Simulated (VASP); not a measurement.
# Fe (Pm-3m) in VASP: a series of runs

Runs on Fe. Level: revPBE. Tasks: relaxation of cell and atoms, single point.

Everything below comes from runs of VASP 6.6.1. Logs are shortened: lines on timing, memory, paths and dates and some standing lists are left out, and cuts for length are marked.

## Step 1: The cell of the first run

The structure is cubic, space group Pm-3m (No. 221). The conventional cell has a = 2.334 Å, b = 2.334 Å, c = 2.334 Å, α = 90.00°, β = 90.00°, γ = 90.00°. Fe (site symmetry m-3m) has 6 Fe at 2.33 Å within 3.1 Å.

## Step 2: Relaxation of cell and atoms, revPBE

Contents of INCAR:

```
SYSTEM = Fe
  PREC = Accurate
  ENCUT = 600
  EDIFF = 1E-6
  ISMEAR = -1
  SIGMA = 0.1
  LREAL = .False.
  LASPH = .True.
  NELM = 80
  ALGO = Normal
  ISIF = 3
  LWAVE = .False.
  LCHARG = .False.
  GGA = RE
  IBRION = 2
  NSW = 80
  EDIFFG = -0.01
```

Contents of KPOINTS:

```
regular mesh
0
Gamma
  13 13 13
  0 0 0
```

Contents of POSCAR:

```
Fe
1.0
    2.3342634294      0.0000000000      0.0000000000
    0.0000000000      2.3342634294      0.0000000000
    0.0000000000      0.0000000000      2.3342634294
Fe
1
Direct
    0.0000000000      0.0000000000      0.0000000000
```

Potentials or basis: VASP PAW PBE potentials, release 64 (Fe).

Command:

```console
> cat potpaw_PBE.64/Fe/POTCAR > POTCAR
> mpirun -np 1 vasp_std > vasp.out
```

OUTCAR:

```text
SYSTEM = Fe
   PREC = Accurate
   ENCUT = 600
   EDIFF = 1E-6
   ISMEAR = -1
   LREAL = .False.
   LASPH = .True.
   NELM = 80
   ISIF = 3
   GGA = RE
   IBRION = 2
   NSW = 80
   EDIFFG = -0.01

 ion  position               nearest neighbor table
   1  0.000  0.000  0.000-

  LATTYP: Found a simple cubic cell.
 ALAT       =     2.3342634294

  Lattice vectors:

 A1 = (   2.3342634294,   0.0000000000,   0.0000000000)
 A2 = (   0.0000000000,   2.3342634294,   0.0000000000)
 A3 = (   0.0000000000,   0.0000000000,   2.3342634294)

Analysis of symmetry for initial positions (statically):
=====================================================================
 Subroutine PRICEL returns:
 Original cell was already a primitive cell.

 Routine SETGRP: Setting up the symmetry group for a
 simple cubic supercell.

 Subroutine GETGRP returns: Found 48 space group operations
 (whereof 48 operations were pure point group operations)
 out of a pool of 48 trial point group operations.

The static configuration has the point symmetry O_h .

Analysis of symmetry for dynamics (positions and initial velocities):
=====================================================================
 Subroutine PRICEL returns:
 Original cell was already a primitive cell.

 Routine SETGRP: Setting up the symmetry group for a
 simple cubic supercell.

 Subroutine GETGRP returns: Found 48 space group operations
 (whereof 48 operations were pure point group operations)
 out of a pool of 48 trial point group operations.

The dynamic configuration has the point symmetry O_h .

 Subroutine INISYM returns: Found 48 space group operations
 (whereof 48 operations are pure point group operations),
 and found     1 'primitive' translations

----------------------------------------------------------------------------------------

                                     Primitive cell

  volume of cell :      12.7189

  direct lattice vectors                    reciprocal lattice vectors
     2.334263429  0.000000000  0.000000000     0.428400663  0.000000000  0.000000000
     0.000000000  2.334263429  0.000000000     0.000000000  0.428400663  0.000000000
     0.000000000  0.000000000  2.334263429     0.000000000  0.000000000  0.428400663

  length of vectors
     2.334263429  2.334263429  2.334263429     0.428400663  0.428400663  0.428400663
[... 86 lines left out ...]
   ISYM   =      2    0-nonsym 1-usesym 2-fastsym
   POTIM  = 0.5000    time-step for ionic-motion
   TEBEG  =    0.0;   TEEND  =   0.0 temperature during run
   PSTRESS=    0.0 pullay stress
   NELECT =       8.0000    total number of electrons
   NUPDOWN=      -1.0000    fix difference up-down
   EMIN   =  10.00;   EMAX   =-10.00  energy-range for DOS
   EFERMI =   0.00;   METHOD = LEGACY
   ISMEAR =    -1;   SIGMA  =   0.10  broadening in eV -4-tet -1-fermi 0-gaus
   EFERMI_NEDOS =   21; number of points for ismear=-14 and -15
   IALGO  =     38    algorithm
   IMIX   =      4    mixing-type and parameters
     AMIX     =   0.40;   BMIX     =  1.00
     AMIX_MAG =   1.60;   BMIX_MAG =  1.00
  volume/ion in A,a.u.               =      12.72        85.83
  Fermi-wavevector in a.u.,A,eV,Ry     =   1.402668  2.650659 26.769166  1.967478
  Thomas-Fermi vector in A             =   2.525407
   LORBIT       =      0    0 simple, 1 ext, 2 COOP (PROOUT), +10 PAW based schemes
   GGA     = RE    functional components
   LHFCALC =     F    Hartree Fock is set to
   AEXX    =    0.0000 exact exchange contribution
   IVDW    =     0    specifies the selected vdW correction
   LEPSILON=     F    determine dielectric tensor
   LRPA    =     F    only Hartree local field effects (RPA)
 conjugate gradient relaxation of ions
 non-spin polarized calculation
  energy-cutoff  :      600.00
  volume of cell :       12.72
 maximum number of plane-waves:       449
 NGX is ok and might be reduce to    20
   NGX =  9   NGY =  9   NGZ =  9

--------------------------------------- Ionic step        1  -------------------------------------------

 number of electron       8.0000007 magnetization

 Free energy of the ion-electron system (eV)
  ---------------------------------------------------
  ext. energy  EPLUGINS =         0.00000000
  ---------------------------------------------------
  free energy    TOTEN  =        -6.72573521 eV

  energy without entropy =       -6.63676079  energy(sigma->0) =       -6.68124800

------------------------ aborting loop because EDIFF is reached ----------------------------------------

  FORCE on cell =-STRESS in cart. coord.  units (eV):
  Direction    XX          YY          ZZ          XY          YZ          ZX
  --------------------------------------------------------------------------------------
  -------------------------------------------------------------------------------------
  Total       -0.9296916     -0.9296916     -0.9296916      0.0000000      0.0000000      0.0000000
  in kB     -117.1115992   -117.1115992   -117.1115992      0.0000000      0.0000000      0.0000000
  external PRESSURE =    -117.1115992 kB  Pullay stress =       0.0000000 kB
[... 57 lines left out ...]
--------------------------------------- Ionic step        3  -------------------------------------------

 number of electron       7.9999994 magnetization

 Free energy of the ion-electron system (eV)
  ---------------------------------------------------
  ext. energy  EPLUGINS =         0.00000000
  ---------------------------------------------------
  free energy    TOTEN  =        -6.76005931 eV

  energy without entropy =       -6.68023460  energy(sigma->0) =       -6.72014696

 E-fermi :   5.7212     XC(G=0): -12.7476

 val. band max:        5.7132032181   @ k =   0.3077   0.0769   0.0769
 cond. band min:       5.7426735467   @ k =   0.3077   0.3077   0.0769
 fundamental gap:      0.0294703286
 Fermi energy:         5.7211684687

 k-point     1 :       0.0000    0.0000    0.0000
  band No.  band energies     occupation
      1      -2.4697      2.00000
      2       2.0204      2.00000
      3       2.0204      2.00000
      4       6.6670      0.00016
      5       6.6670      0.00016
      6       6.6670      0.00016
      7      26.2428      0.00000
      8      26.2428      0.00000
[... 243 lines left out ...]
 k-point    24 :       0.3846    0.3077    0.0000
  band No.  band energies     occupation
      1       1.6527      2.00000
      2       2.8462      2.00000
      3       5.2676      1.97879
      4       5.5025      1.79801
      5       5.8326      0.49395
      6       7.3535      0.00000
      7      13.9297      0.00000
      8      19.9896      0.00000

 [... further k-points ...]
[... 5 lines left out ...]
  --------------------------------------------------------------------------------------
  -------------------------------------------------------------------------------------
  Total       -0.0092521     -0.0092521     -0.0092521     -0.0000000     -0.0000000      0.0000000
  in kB       -1.2509227     -1.2509227     -1.2509227     -0.0000000     -0.0000000      0.0000000
  external PRESSURE =      -1.2509227 kB  Pullay stress =       0.0000000 kB
[... 16 lines left out ...]
  FREE ENERGIE OF THE ION-ELECTRON SYSTEM (eV)
  ---------------------------------------------------
  free  energy   TOTEN  =        -6.7600593148 eV

  energy  without entropy=       -6.6802346034  energy(sigma->0) =       -6.72014696

 reached required accuracy - stopping structural energy minimisation
```

OSZICAR:

```text
N       E                     dE             d eps       ncg     rms          rms(c)
DAV:   1     0.170340579641E+02    0.17034E+02   -0.47728E+03  1352   0.139E+03
DAV:   2    -0.760826821027E+01   -0.24642E+02   -0.24320E+02  1368   0.133E+02
DAV:   3    -0.776919931543E+01   -0.16093E+00   -0.16082E+00  1696   0.157E+01
[... 22 lines left out ...]
DAV:   3    -0.676571955437E+01    0.43757E-01   -0.28056E-01  1432   0.942E+00    0.651E-01
DAV:   4    -0.676001284702E+01    0.57067E-02   -0.88942E-03  1592   0.966E-01    0.615E-02
DAV:   5    -0.676005293353E+01   -0.40087E-04   -0.55955E-05  1376   0.766E-02    0.444E-02
DAV:   6    -0.676005929705E+01   -0.63635E-05   -0.13543E-05  1560   0.490E-02    0.118E-03
DAV:   7    -0.676005931482E+01   -0.17770E-07   -0.51126E-08   704   0.238E-03
   3 F= -.67600593E+01 E0= -.67201470E+01  d E =-.343241E-01
```

Wall time 14 s (1 thread of Intel Xeon Platinum 8488C (Sapphire Rapids), shared host); peak memory 0.13 GiB.

Results:

- Free energy: -6.7601 eV
- Relaxed volume: 11.85 Å³/atom
- Relaxed cell: a = 2.280 Å, b = 2.280 Å, c = 2.280 Å, α = 90.00°, β = 90.00°, γ = 90.00°
- Space group after relaxing (to 0.05 Å): Pm-3m (No. 221)
- Energy gained by relaxing: 34.3 meV/atom
- Ionic steps: 3
- Pressure after relaxing: -0.1 GPa
- Band gap on the k mesh: zero (band 4 reaches 7.67 eV, above the bottom of band 5 at 5.15 eV)

Step by step:
```tsv
step	energy change (eV)	largest force (eV/Å)	pressure (GPa)	volume (Å³)
1	0.0000	0.0000	-11.71	12.72
2	-0.0012	0.0000	14.93	11.08
3	-0.0343	0.0000	-0.13	11.85
```

Final structure:
```cif
data_structure
_symmetry_space_group_name_H-M 'P 1'
_symmetry_Int_Tables_number 1
_cell_length_a 2.2799
_cell_length_b 2.2799
_cell_length_c 2.2799
_cell_angle_alpha 90.000
_cell_angle_beta 90.000
_cell_angle_gamma 90.000
_cell_volume 11.85
loop_
_atom_site_label
_atom_site_type_symbol
_atom_site_fract_x
_atom_site_fract_y
_atom_site_fract_z
_atom_site_occupancy
Fe1 Fe 0.00000 0.00000 0.00000 1
```

Levels at points of the mesh, in eV from the Fermi level:
```
           k point  band 2  band 3  band 4  band 5  band 6  band 7
(0.00, 0.00, 0.00)   -3.70   -3.70    0.95    0.95    0.95   20.52
```

Caveat: the PAW data sets were made with another functional, which shifts forces and pressure a little; the run has no spin polarisation.

[end of part 1 of 4]
